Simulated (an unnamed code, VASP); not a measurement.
**One calculation of MnH2O2, two programs**

```xyz
5
Lattice="3.2715 0.0000 0.0000 -1.6358 2.8332 0.0000 0.0000 0.0000 4.5097" Properties=species:S:1:pos:R:3 pbc="T T T"
Mn    0.0000    0.0000    0.0000
O     1.6358    0.9444    3.4905
O     0.0000    1.8888    1.0192
H     1.6358    0.9444    2.4984
H     0.0000    1.8888    2.0113
```

Change from the starting cell: volume scaled by 1.02.

Alike in both runs: task single point; functional PBEsol; k mesh 9 × 9 × 6; occupations fermi-dirac, width 0.05 eV; collinear spin.

|  | VASP | unnamed code |
| --- | --- | --- |
| version | VASP 6.6.1 | unnamed code |
| potentials or method | VASP PAW PBE potentials, release 64 (Mn_pv, O, H), cutoff 520 eV | all-electron LAPW, scalar-relativistic |

```tsv
	VASP	unnamed code	unnamed code less VASP
pressure (GPa)	3.5	3.2	-0.29
traceless stress, the component that is largest in VASP (GPa)	-2.44	-3.11	-0.669
rms of the force components (eV/Å)	0.373	0.420	+0.0474
net moment per atom (μB)	1.00	1.00	0.000
size of the moment on the site where the two differ most (μB)	4.48	3.66	-0.819
```

VASP's potentials were made for PBE, not for PBEsol. Site moments also hang on the region over which each program counts them. Atom by atom the forces differ by 0.055 eV/Å (rms over components). The unnamed code ran all-electron here, and VASP with PAW potentials.

How long it took:

- unnamed code: 81 s of wall time on 4 threads of an Intel Xeon at 2.5 GHz (Skylake/Cascade Lake), started by `dft run input.yaml --threads 4 --pin off --max-ram 14336MiB --backend cpu --events-out ev --progress --plain --runs-dir out`.

Each time is that of a single run on a shared host, so it is rough. A run may also have computed things that aren't shown. The unnamed code was a development build.
